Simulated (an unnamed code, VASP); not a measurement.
# One calculation of SiC, two programs

```
Si C
1.0
     3.04557    0.00000    0.00000
    -1.52278    2.63754    0.00000
     0.00000    0.00000   22.60000
Si C
1 1
Direct
  0.33333 0.66667 0.33382
  0.66667 0.33333 0.33355
```

Alike in both runs: task single point; functional PBE; k mesh 12 × 12 × 1; occupations gaussian, width 0.04 eV; no spin polarisation.

```csv
,VASP,unnamed code
version,VASP 6.6.1,unnamed code
potentials or method,"VASP PAW PBE potentials, release 64 (Si, C), cutoff 520 eV","scalar-relativistic, plane waves, PAW"
valence electrons in the cell,8,8
```

```csv
,VASP,unnamed code,unnamed code less VASP
gap on the k mesh at the Fermi level (eV),2.64,2.65,+0.009
least direct gap on the mesh (eV),2.71,2.72,+0.009
rms of the force components (eV/Å),0.019,0.019,-0.0002
```

Atom by atom the forces differ by 0.000 eV/Å (rms over components). With one functional, cell and mesh, what is left measures potentials, basis and numerics. The unnamed code's warnings: xc potential rough in thin density.

How long it took:

|  | VASP | unnamed code |
| --- | --- | --- |
| wall time | not given | 1.7 s |
| run on | 1 core | 2 threads |
| processor | Intel Xeon Platinum 8488C (Sapphire Rapids) | Intel Xeon 6975P-C (Granite Rapids) |
| launch command | `mpirun -np 1 vasp_std > vasp.out` | `dft run input.yaml --threads 2 --pin off --max-ram 5120MiB --backend cpu --events-out ev --progress --plain --runs-dir out` |

Each time is that of a single run on a host shared with other jobs, which can slow it. A time includes anything else that the run computed. The unnamed code was a development build. These times show the scale of the cost.
